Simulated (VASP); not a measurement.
Wanted: the native input for a VASP 6.6.1 run.

```
Task                   : relaxation of cell and atoms
Functional             : PBE
Potentials or basis    : VASP PAW PBE potentials, release 64 (Nb_sv, C)
Cutoff                 : 600 eV
k mesh                 : 6 × 6 × 6
Occupations            : gaussian, width 0.1 eV
Spin                   : no spin polarisation
Dipole correction      : no
Further INCAR settings : ALGO = Normal; EDIFF = 1e-07; IBRION = 2; EDIFFG = -0.04; NSW = 90; ISIF = 3
```

The structure of Nb3C lies in POSCAR:

```
Nb3C
1.0
    0.0000000000      3.0911764732      3.0911764732
    3.0911764732      0.0000000000      3.0911764732
    3.0911764732      3.0911764732      0.0000000000
Nb C
3 1
Direct
    0.0000000000      0.0000000000      0.0000000000
    0.2500000000      0.2500000000      0.2500000000
    0.7500000000      0.7500000000      0.7500000000
    0.5000000000      0.5000000000      0.5000000000
```

The cell was generated, and may not be a known phase.

These files were run (other wordings do the same):

INCAR

```
PREC     = Accurate       # precision mode
ENCUT    = 600            # plane-wave cutoff, eV
EDIFF    = 1E-7           # SCF threshold, eV
ISMEAR   = 0              # smearing method
SIGMA    = 0.1            # smearing width, eV
LREAL    = False          # projectors in reciprocal space
LASPH    = True           # aspherical terms in the spheres
NELM     = 120            # most SCF steps
ALGO     = Normal         # electronic algorithm
ISIF     = 3              # what is computed and relaxed
LWAVE    = False          # write WAVECAR
LCHARG   = False          # write CHGCAR
GGA      = PE             # functional
IBRION   = 2              # ionic algorithm
NSW      = 90             # ionic steps
EDIFFG   = -0.04          # ionic threshold
GGA_COMPAT= False        
NELMIN   = 4
```

KPOINTS

```
regular mesh
0
Gamma
  6 6 6
```

Potentials or basis: VASP PAW PBE potentials, release 64 (Nb_sv, C).

Run with:

```sh
$ cat potpaw_PBE.64/Nb_sv/POTCAR potpaw_PBE.64/C/POTCAR > POTCAR
$ mpirun -np 1 vasp_std > vasp.out
```

Results of the run:

```json
{"Relaxed volume": "14.89 Å³/atom", "Relaxed cell": "a = 4.384 Å, b = 4.384 Å, c = 4.384 Å, α = 60.00°, β = 60.00°, γ = 60.00°", "Space group after relaxing (to 0.1 Å)": "Fm-3m (No. 225)", "Energy gained by relaxing": "0.5 meV/atom", "Ionic steps": "3", "Pressure after relaxing": "0.0 GPa", "Band gap on the k mesh": "zero (an odd number of electrons rules out a gap without spin polarisation)"}
```

Wall time 64 s on 1 thread of Intel Xeon 8481C, on a shared host, peak memory 0.22 GiB.
